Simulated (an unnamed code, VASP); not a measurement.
**One calculation of Ta2Si, two programs**

```
Ta Si
1.0
     6.13675    0.00000    0.00000
     0.00000    6.13675    0.00000
     0.00000    0.00000    4.93900
Ta Si
8 4
Direct
  0.33734 0.16266 0.50000
  0.83734 0.33734 0.50000
  0.16266 0.33734 0.00000
  0.66266 0.16266 0.00000
  0.83734 0.66266 0.00000
  0.33734 0.83734 0.00000
  0.66266 0.83734 0.50000
  0.16266 0.66266 0.50000
  0.00000 0.00000 0.25000
  0.00000 0.00000 0.75000
  0.50000 0.50000 0.75000
  0.50000 0.50000 0.25000
```

Change from the starting cell: strain along c alone, the other axes held: -2.0 %, then relaxed in part.

Alike in both runs: functional PBEsol; k mesh 6 × 6 × 8; occupations gaussian, width 0.1 eV; no spin polarisation.

The unnamed code relaxed the structure, and its values are those at the end. VASP's run is a single point on that final structure, the one shown.

|  | VASP | unnamed code |
| --- | --- | --- |
| version | VASP 6.6.1 | unnamed code |
| potentials or method | VASP PAW PBE potentials, release 64 (Ta_pv, Si) | scalar-relativistic, plane waves, PAW |
| plane-wave cutoff (eV) | 520 | 420 |
| valence electrons in the cell | 104 | 120 |

The unnamed code gave:

- gap on the k mesh at the Fermi level (eV): none
- pressure (GPa): 4.7
- rms of the force components (eV/Å): 0.000

**Question.** What did VASP give for the same quantities?

**Answer.** gap on the k mesh at the Fermi level (eV): none; pressure (GPa): 5.1; rms of the force components (eV/Å): 0.003.

VASP's potentials were made for PBE, not for PBEsol. A gap of «none» marks a metal or a gap that the smearing closes. The functional is the same, so the differences come from potentials, cutoffs and numerics. VASP's potentials hold 104 valence electrons a cell and the unnamed code's 120, so a difference there can come from the potentials and not from the codes. The unnamed code's warnings: stress scf threshold loose.

Spin-orbit coupling is off throughout.

Time and hardware:

|  | unnamed code | VASP |
| --- | --- | --- |
| wall time | 185 s | not given |
| run on | 1 thread | 1 core |
| processor | Arm Neoverse V1 | Intel Xeon Platinum 8175M (Skylake/Cascade Lake) |
| launch command | `dft run input.yaml --threads 1 --pin off --max-ram 2560MiB --backend cpu --events-out ev --progress --plain --runs-dir out` | `mpirun -np 1 vasp_std > vasp.out` |

Each run was timed once on a shared host, so it is rough. The unnamed code's time covers its whole relaxation, of 3 steps. The unnamed code was a development build. These times show the scale of the cost.
